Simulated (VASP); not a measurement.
Write the native input for VASP 6.6.1 that does the following.

```yaml
Task: single point
Functional: PBE
Potentials_or_basis: VASP PAW PBE potentials, release 64 (Co, Al)
Cutoff: 520 eV
k_mesh: 15 × 15 × 14
Occupations: fermi-dirac, width 0.1 eV
Spin: no spin polarisation
Dipole_correction: no
Further_INCAR_settings: ALGO = Normal; EDIFF = 1e-07; NBANDS = 13
```

The structure of AlCo (WC type) lies in POSCAR:

```
AlCo
1.0
    2.3170462717      0.0000000000      0.0000000000
   -1.1585231358      2.0066209331      0.0000000000
    0.0000000000      0.0000000000      3.3647963534
Co Al
1 1
Direct
    0.0000000000      0.0000000000      0.0000000000
    0.3333333333      0.6666666667      0.5000000000
```

The input as run:

INCAR

```
PREC = Accurate
ENCUT = 520
EDIFF = 1E-7
ISMEAR = -1
SIGMA = 0.1
LREAL = False
LASPH = True
NELM = 100
ALGO = Normal
ISIF = 2
LWAVE = False
LCHARG = False
GGA = PE
NBANDS = 13
```

KPOINTS

```
Automatic mesh
0
Gamma
  15 15 14
```

Potentials or basis: VASP PAW PBE potentials, release 64 (Co, Al).

Run with:

```bash
$ cat potpaw_PBE.64/Co/POTCAR potpaw_PBE.64/Al/POTCAR > POTCAR
$ mpirun -np 1 vasp_std > vasp.out
```

Results of the run:

* Pressure: 184.8 GPa
* Band gap on the k mesh: zero (bands 6 and 7 overlap by 2.43 eV)

Caveat: the cell stands under pressure; the run has no spin polarisation.

It took 34 s on 1 thread of Intel Xeon 6455B (shared host), peak memory 0.17 GiB.
